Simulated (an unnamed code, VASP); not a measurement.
**PbO: VASP beside the unnamed code**

```
Pb O
1.0
     5.87600    0.00000    0.00000
     0.00000    5.47600    0.00000
     0.00000    0.00000    4.74300
Pb O
4 4
Direct
  0.23100 0.01400 0.25000
  0.76900 0.98600 0.75000
  0.23100 0.48600 0.75000
  0.76900 0.51400 0.25000
  0.86800 0.08200 0.25000
  0.13200 0.91800 0.75000
  0.86800 0.41800 0.75000
  0.13200 0.58200 0.25000
```

Alike in both runs: task relaxation of cell and atoms; functional PBE; k mesh 4 × 6 × 6; occupations fermi-dirac, width 0.02 eV; no spin polarisation.

```csv
,VASP,unnamed code
version,VASP 6.6.1,unnamed code
potentials or method,"VASP PAW PBE potentials, release 64 (Pb_d, O)",PAW plane waves
plane-wave cutoff (eV),600,420
valence electrons in the cell,80,80
```

The unnamed code gave:

```
gap on the k mesh at the Fermi level, each at its own relaxed structure (eV)  : 2.31
relaxed volume (Å³/atom)                                                      : 22.35
relaxed length of the cell vector where the two differ most in proportion (Å) : 6.401
```

**Question.** Estimate VASP's values.

**Answer.** gap on the k mesh at the Fermi level, each at its own relaxed structure (eV): 2.26; relaxed volume (Å³/atom): 21.87; relaxed length of the cell vector where the two differ most in proportion (Å): 6.273.

Spin-orbit coupling is off throughout.

Time and hardware:

- unnamed code: 141 s of wall time on 2 threads of an Intel Xeon Platinum 8488C (Sapphire Rapids), started by `dft run input.yaml --threads 2 --pin off --max-ram 5632MiB --backend cpu --events-out ev --progress --plain --runs-dir out`.

Each time is that of a single run on a shared host, so it is rough. The unnamed code's time covers its whole relaxation, of 16 steps. The unnamed code was a development build. These times show the scale of the cost.
